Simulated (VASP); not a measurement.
**Cd: relaxation of cell and atoms with r2SCAN**

Crystal: Cd.

```
Cd
1.0
     2.37599   -4.02686    0.00000
     2.37599    4.02686    0.00000
     0.00000    0.00000    4.75829
Cd
4
Direct
  0.15250 0.84750 0.07850
  0.65250 0.34750 0.42150
  0.84750 0.15250 0.92150
  0.34750 0.65250 0.57850
```

```
Program                : VASP 6.6.1
Task                   : relaxation of cell and atoms
Functional             : r2SCAN
Potentials or basis    : VASP PAW PBE potentials, release 64 (Cd)
Cutoff                 : 600 eV
k mesh                 : 4 × 4 × 4
Occupations            : gaussian, width 0.1 eV
Spin                   : no spin polarisation
Dipole correction      : no
Further INCAR settings : ALGO = Normal; EDIFF = 1e-07; IBRION = 2; EDIFFG = -0.04; NSW = 90; ISIF = 3
```

| Property | Result |
| --- | --- |
| Relaxed volume | 26.51 Å³/atom |
| Relaxed cell | a = 4.956 Å, b = 4.956 Å, c = 5.062 Å, α = 90.00°, β = 90.00°, γ = 121.48° |
| Space group after relaxing (to 0.1 Å) | Cmce (No. 64) |
| Energy gained by relaxing | 114.7 meV/atom |
| Ionic steps | 6 |
| Pressure after relaxing | 0.0 GPa |
| Largest force after relaxing | 0.009 eV/Å |
| Band gap on the k mesh | zero (bands 24 and 25 overlap by 3.24 eV) |

Forces on the atoms (eV/Å):
```
Cd   0.000 -0.009 -0.002
Cd   0.000 -0.009  0.002
Cd   0.000  0.009  0.002
Cd   0.000  0.009 -0.002
```

Stress tensor (GPa, compression positive):
```
 0.07  0.00  0.00
 0.00 -0.15  0.00
 0.00  0.00  0.09
```

The path:
| step | energy change (eV) | largest force (eV/Å) | pressure (GPa) | volume (Å³) |
| --- | --- | --- | --- | --- |
| 1 | 0.0000 | 0.8427 | 9.54 | 91.05 |
| 2 | -0.4340 | 0.0851 | -1.24 | 110.05 |
| 3 | -0.4511 | 0.0117 | 0.04 | 105.92 |
| 4 | -0.4512 | 0.0033 | -0.07 | 106.23 |
| 5 | -0.4556 | 0.0037 | -0.04 | 106.16 |
| 6 | -0.4587 | 0.0094 | 0.01 | 106.05 |

Final structure:
```xyz
4
Lattice="2.4224 -4.3241 0.0000 2.4224 4.3241 0.0000 0.0000 0.0000 5.0621" Properties=species:S:1:pos:R:3 pbc="T T T"
Cd    2.4224    2.9698    0.4076
Cd    2.4224   -1.3543    2.1235
Cd    2.4224   -2.9698    4.6545
Cd    2.4224    1.3543    2.9386
```

Levels at points of the mesh, in eV from the Fermi level:
```tsv
k point	band 21	band 22	band 23	band 24	band 25	band 26	band 27	band 28
(0.00, 0.00, 0.00)	-8.22	-1.48	-1.37	0.66	0.99	1.83	2.95	3.24
(0.50, 0.00, 0.00)	-5.68	-5.68	-0.85	-0.85	0.66	0.66	2.97	2.97
(0.50, 0.50, 0.00)	-6.41	-4.79	-1.02	-0.56	0.53	0.73	2.85	3.18
(0.00, 0.00, 0.50)	-6.40	-6.40	2.14	2.14	2.41	2.41	3.18	3.18
(0.50, 0.00, 0.50)	-4.09	-4.09	-3.68	-3.68	0.34	0.34	2.73	2.73
(0.50, 0.50, 0.50)	-4.71	-4.71	-2.93	-2.93	1.15	1.15	1.99	1.99
```

It took 13 min on 1 thread of AMD EPYC 9R45 96-Core Processor (Zen 5), with other jobs on the host, peak memory 0.25 GiB.

Caveat: the k points lie up to 0.37 Å⁻¹ apart in the final cell, too coarse for converged energies and pressures of a metal; the volume moved by over 15 % at a fixed basis, so the end points are rough; the PAW data sets were made with another functional, which shifts forces and pressure a little.
